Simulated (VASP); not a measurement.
# Ba (P4/mmm) in VASP: further runs

Runs on Ba. Level: r2SCAN. Tasks: single point.

Everything below comes from runs of VASP 6.6.1. Logs are shortened: lines on timing, memory, paths and dates and some standing lists are left out, and cuts for length are marked.

## Step 1: The cell of the first run

The structure is tetragonal, space group P4/mmm (No. 123). Conventional cell: a = 3.931 Å, b = 3.931 Å, c = 3.892 Å, α = 90.00°, β = 90.00°, γ = 90.00°. Within 5.1 Å of Ba (site symmetry 4/mmm) lie 6 Ba at 3.89 to 3.93 Å.

This isn't the form of Ba at room conditions, which is bcc.

## Step 2: Single point, r2SCAN

POSCAR reads:

```
Ba
1.0
    3.9307790667      0.0000000000      0.0000000000
    0.0000000000      3.9307790667      0.0000000000
    0.0000000000      0.0000000000      3.8917318793
Ba
1
Direct
    0.0000000000      0.0000000000      0.0000000000
```

INCAR.step1 reads:

```
PREC = Accurate ; ENCUT = 550
ISMEAR = 0 ; SIGMA = 0.1
LREAL = F ; LASPH = T
NELM = 120 ; NBANDS = 11
GGA = PE ; ALGO = Normal
EDIFF = 1E-5 ; LWAVE = T
LCHARG = F ; GGA_COMPAT = F
```

INCAR.step2 reads:

```
PREC = Accurate ; ENCUT = 550
EDIFF = 1E-6 ; ISMEAR = 0
SIGMA = 0.1 ; LREAL = F
LASPH = T ; NELM = 120
ALGO = Normal ; ISIF = 2
LWAVE = F ; LCHARG = T
METAGGA = R2SCAN ; LMIXTAU = T
LELF = T ; LVHAR = T
NBANDS = 11 ; ISTART = 1
GGA_COMPAT = F
```

KPOINTS reads:

```
regular mesh
0
Gamma
  9 9 9
```

Potentials or basis: VASP PAW PBE potentials, release 64 (Ba_sv).

Run with:

```bash
$ cat potpaw_PBE.64/Ba_sv/POTCAR > POTCAR
$ cp INCAR.step1 INCAR
$ mpirun -np 1 vasp_std > vasp.out
$ cp INCAR.step2 INCAR
$ mpirun -np 1 vasp_std > vasp.out
```

OUTCAR:

```text
PREC = Accurate
   ENCUT = 550
   EDIFF = 1E-6
   ISMEAR = 0
   LREAL = F
   LASPH = T
   NELM = 120
   ISIF = 2
   METAGGA = R2SCAN
   ISTART = 1

 ion  position               nearest neighbor table
   1  0.000  0.000  0.000-

  LATTYP: Found a simple tetragonal cell.
 ALAT       =     3.9307790667
 C/A-ratio  =     0.9900662981

  Lattice vectors:

 A1 = (   3.9307790667,   0.0000000000,   0.0000000000)
 A2 = (   0.0000000000,   3.9307790667,   0.0000000000)
 A3 = (   0.0000000000,   0.0000000000,   3.8917318793)

Analysis of symmetry for initial positions (statically):
=====================================================================
 Subroutine PRICEL returns:
 Original cell was already a primitive cell.

 Routine SETGRP: Setting up the symmetry group for a
 simple tetragonal supercell.

 Subroutine GETGRP returns: Found 16 space group operations
 (whereof 16 operations were pure point group operations)
 out of a pool of 16 trial point group operations.

The static configuration has the point symmetry D_4h.

Analysis of symmetry for dynamics (positions and initial velocities):
=====================================================================
 Subroutine PRICEL returns:
 Original cell was already a primitive cell.

 Routine SETGRP: Setting up the symmetry group for a
 simple tetragonal supercell.

 Subroutine GETGRP returns: Found 16 space group operations
 (whereof 16 operations were pure point group operations)
 out of a pool of 16 trial point group operations.

The dynamic configuration has the point symmetry D_4h.

 Subroutine INISYM returns: Found 16 space group operations
 (whereof 16 operations are pure point group operations),
 and found     1 'primitive' translations

----------------------------------------------------------------------------------------

                                     Primitive cell

  volume of cell :      60.1312

  direct lattice vectors                    reciprocal lattice vectors
     3.930779067  0.000000000  0.000000000     0.254402495  0.000000000  0.000000000
     0.000000000  3.930779067  0.000000000     0.000000000  0.254402495  0.000000000
     0.000000000  0.000000000  3.891731879     0.000000000  0.000000000  0.256955009

  length of vectors
     3.930779067  3.930779067  3.891731879     0.254402495  0.254402495  0.256955009

  position of ions in fractional coordinates (direct lattice)
[... 70 lines left out ...]
   ICHARG =      0    charge: 1-file 2-atom 10-const
   ISPIN  =      1    spin polarized calculation?
   LNONCOLLINEAR =      F non collinear calculations
   LSORBIT =      F    spin-orbit coupling
   LASPH  =      T    aspherical Exc in radial PAW
   ENCUT  =  550.0 eV  40.42 Ry    6.36 a.u.   7.52  7.52  7.44*2*pi/ulx,y,z
   NELM   =    120;   NELMIN=  2; NELMDL=  0     # of ELM steps
   EDIFF  = 0.1E-05   stopping-criterion for ELM
   LREAL  =      F    real-space projection
[... 7 lines left out ...]
   TEBEG  =    0.0;   TEEND  =   0.0 temperature during run
   PSTRESS=    0.0 pullay stress
   NELECT =      10.0000    total number of electrons
   NUPDOWN=      -1.0000    fix difference up-down
   EMIN   =  10.00;   EMAX   =-10.00  energy-range for DOS
   EFERMI =   0.00;   METHOD = LEGACY
   ISMEAR =     0;   SIGMA  =   0.10  broadening in eV -4-tet -1-fermi 0-gaus
   EFERMI_NEDOS =   21; number of points for ismear=-14 and -15
   IALGO  =     38    algorithm
   IMIX   =      4    mixing-type and parameters
     AMIX     =   0.40;   BMIX     =  1.00
     AMIX_MAG =   1.60;   BMIX_MAG =  1.00
  volume/ion in A,a.u.               =      60.13       405.79
  Fermi-wavevector in a.u.,A,eV,Ry     =   0.900274  1.701271 11.027434  0.810494
  Thomas-Fermi vector in A             =   2.023211
   LORBIT       =      0    0 simple, 1 ext, 2 COOP (PROOUT), +10 PAW based schemes
   METAGGA = R2SCAN    functional components
   LHFCALC =     F    Hartree Fock is set to
   AEXX    =    0.0000 exact exchange contribution
   IVDW    =     0    specifies the selected vdW correction
   LEPSILON=     F    determine dielectric tensor
   LRPA    =     F    only Hartree local field effects (RPA)
 non-spin polarized calculation
 Gauss-broadening in eV      SIGMA  =   0.10
  energy-cutoff  :      550.00
  volume of cell :       60.13
 maximum number of plane-waves:      1784
 NGX is ok and might be reduce to    30

 number of electron      10.0000001 magnetization

 Free energy of the ion-electron system (eV)
  ---------------------------------------------------
  ext. energy  EPLUGINS =         0.00000000
  ---------------------------------------------------
  free energy    TOTEN  =       -26.18513047 eV

  energy without entropy =      -26.18406273  energy(sigma->0) =      -26.18459660

 E-fermi :   1.7701     XC(G=0):  -7.9699

 val. band max:        1.7033379904   @ k =   0.4444   0.4444   0.4444
 cond. band min:       1.8381455305   @ k =   0.4444   0.4444   0.4444
 fundamental gap:      0.1348075401
 Fermi energy:         1.7700873190

 k-point     1 :       0.0000    0.0000    0.0000
  band No.  band energies     occupation
      1     -28.4103      2.00000
      2     -12.8194      2.00000
      3     -12.8194      2.00000
      4     -12.7934      2.00000
      5      -0.8594      2.00000
      6       2.0074      0.00079
      7       2.0088      0.00073
      8       7.0156      0.00000
      9       7.0815      0.00000
     10       7.0815      0.00000
     11       9.9899      0.00000
[... 309 lines left out ...]
 k-point    24 :       0.4444    0.1111    0.1111
  band No.  band energies     occupation
      1     -28.3317      2.00000
      2     -13.5188      2.00000
      3     -12.8314      2.00000
      4     -12.8120      2.00000
      5       1.5313      1.99927
      6       2.3361      0.00000
      7       2.9851      0.00000
      8       4.1660      0.00000
      9       5.4765      0.00000
     10       6.5525      0.00000
     11       8.8970      0.00000

 [... further k-points ...]
[... 5 lines left out ...]
  --------------------------------------------------------------------------------------
  -------------------------------------------------------------------------------------
  Total        0.0174707      0.0174707      0.1405260      0.0000000      0.0000000      0.0000000
  in kB        0.4655002      0.4655002      3.7442691      0.0000000      0.0000000      0.0000000
  external PRESSURE =       1.5584232 kB  Pullay stress =       0.0000000 kB

 VOLUME and BASIS-vectors are now :
 -----------------------------------------------------------------------------
  energy-cutoff  :      550.00
  volume of cell :       60.13
      direct lattice vectors                 reciprocal lattice vectors
     3.930779067  0.000000000  0.000000000     0.254402495  0.000000000  0.000000000
     0.000000000  3.930779067  0.000000000     0.000000000  0.254402495  0.000000000
     0.000000000  0.000000000  3.891731879     0.000000000  0.000000000  0.256955009

 POSITION                                       TOTAL-FORCE (eV/Angst)
 -----------------------------------------------------------------------------------
      0.00000      0.00000      0.00000         0.000000      0.000000      0.000000
 -----------------------------------------------------------------------------------
    total drift:                                0.000000      0.000000     -0.000000

  FREE ENERGIE OF THE ION-ELECTRON SYSTEM (eV)
  ---------------------------------------------------
  free  energy   TOTEN  =       -26.1851304673 eV

  energy  without entropy=      -26.1840627338  energy(sigma->0) =      -26.18459660
```

OUTCAR.step1:

```text
PREC = Accurate
   ENCUT = 550
   ISMEAR = 0
   LREAL = F
   LASPH = T
[... 553 lines left out ...]

 POSITION                                       TOTAL-FORCE (eV/Angst)
 -----------------------------------------------------------------------------------
      0.00000      0.00000      0.00000         0.000000      0.000000      0.000000
 -----------------------------------------------------------------------------------
    total drift:                               -0.000000      0.000000     -0.000000

  FREE ENERGIE OF THE ION-ELECTRON SYSTEM (eV)
  ---------------------------------------------------
  free  energy   TOTEN  =        -1.5982107566 eV

  energy  without entropy=       -1.5960745570  energy(sigma->0) =       -1.59714266
```

OSZICAR.step1:

```text
N       E                     dE             d eps       ncg     rms          rms(c)
DAV:   1     0.577369823608E+02    0.57737E+02   -0.43288E+03  1650   0.783E+02
DAV:   2     0.136441087622E+01   -0.56373E+02   -0.54850E+02  1964   0.142E+02
DAV:   3    -0.151083455928E+01   -0.28752E+01   -0.28571E+01  2115   0.329E+01
DAV:   4    -0.159707171801E+01   -0.86237E-01   -0.86157E-01  2109   0.528E+00
DAV:   5    -0.159976988265E+01   -0.26982E-02   -0.26981E-02  2315   0.731E-01    0.195E+00
DAV:   6    -0.159782209442E+01    0.19478E-02   -0.77073E-03  2067   0.718E-01    0.114E+00
DAV:   7    -0.159786265682E+01   -0.40562E-04   -0.16252E-02  2004   0.114E+00    0.729E-02
DAV:   8    -0.159820915993E+01   -0.34650E-03   -0.60152E-04  2061   0.197E-01    0.263E-02
DAV:   9    -0.159821075663E+01   -0.15967E-05   -0.12408E-05  2001   0.251E-02
   1 F= -.15982108E+01 E0= -.15971427E+01  d E =-.213620E-02
```

It took 2.5 min on 1 thread of Intel Xeon (Emerald Rapids), shared host; peak memory 0.2 GiB.

Results:

```yaml
Free_energy: -26.1851 eV
Pressure: 0.2 GPa
```

Stress tensor (GPa, compression positive):
```
0.05 0.00 0.00
0.00 0.05 0.00
0.00 0.00 0.37
```

Levels at points of the mesh, in eV from the Fermi level:
```
           k point  band 3  band 4  band 5  band 6  band 7  band 8
(0.00, 0.00, 0.00)  -14.59  -14.56   -2.63    0.24    0.24    5.25
```

Caveat: the PAW data sets were made with another functional, which shifts forces and pressure a little; spin-orbit coupling is left out, which moves the levels of the heavy elements.

## Step 3: Single point, r2SCAN

POSCAR reads:

```
Ba
1.0
    3.8916018667      0.0000000000      0.0000000000
    0.0000000000      3.8916018667      0.0000000000
    0.0000000000      0.0000000000      3.9704833116
Ba
1
Direct
    0.0000000000      0.0000000000      0.0000000000
```

INCAR.step1 reads:

```
SYSTEM = Ba
PREC     = Accurate       ! precision mode
ENCUT    = 550            ! plane-wave cutoff, eV
ISMEAR   = 0              ! smearing method
SIGMA    = 0.1            ! smearing width, eV
LREAL    = .FALSE.        ! projectors in reciprocal space
LASPH    = .TRUE.         ! aspherical terms in the spheres
NELM     = 120            ! most SCF steps
NBANDS   = 11             ! bands
GGA      = PE             ! functional
ALGO     = Normal         ! electronic algorithm
EDIFF    = 1E-5           ! SCF threshold, eV
LWAVE    = .TRUE.         ! write WAVECAR
LCHARG   = .FALSE.        ! write CHGCAR
GGA_COMPAT= .FALSE.
```

INCAR.step2 reads:

```
SYSTEM = Ba
PREC     = Accurate       ! precision mode
ENCUT    = 550            ! plane-wave cutoff, eV
EDIFF    = 1E-6           ! SCF threshold, eV
ISMEAR   = 0              ! smearing method
SIGMA    = 0.1            ! smearing width, eV
LREAL    = .FALSE.        ! projectors in reciprocal space
LASPH    = .TRUE.         ! aspherical terms in the spheres
NELM     = 120            ! most SCF steps
ALGO     = Normal         ! electronic algorithm
ISIF     = 2              ! what is computed and relaxed
LWAVE    = .FALSE.        ! write WAVECAR
LCHARG   = .FALSE.        ! write CHGCAR
METAGGA  = R2SCAN         ! meta-GGA
LMIXTAU  = .TRUE.       
NBANDS   = 11             ! bands
ISTART   = 1            
GGA_COMPAT= .FALSE.
```

KPOINTS reads:

```
regular mesh
0
G
  9 9 9
  0 0 0
```

Potentials or basis: VASP PAW PBE potentials, release 64 (Ba_sv).

Run with:

```bash
$ cat potpaw_PBE.64/Ba_sv/POTCAR > POTCAR
$ cp INCAR.step1 INCAR
$ mpirun -np 1 vasp_std > vasp.out
$ cp INCAR.step2 INCAR
$ mpirun -np 1 vasp_std > vasp.out
```

Wall time 2.7 min (1 thread of Intel Xeon 8481C, shared host); peak memory 0.2 GiB.

The run converged. Its results:

- Free energy: -26.1840 eV
- Pressure: 0.2 GPa

Stress tensor (GPa, compression positive):
```
 0.39  0.00  0.00
 0.00  0.39  0.00
 0.00  0.00 -0.23
```

Levels at points of the mesh, in eV from the Fermi level:
```
           k point  band 3  band 4  band 5  band 6  band 7  band 8
(0.00, 0.00, 0.00)  -14.56  -14.56   -2.62    0.24    0.24    5.25
```

Caveat: the PAW data sets were made with another functional, which shifts forces and pressure a little; spin-orbit coupling is left out, which moves the levels of the heavy elements.
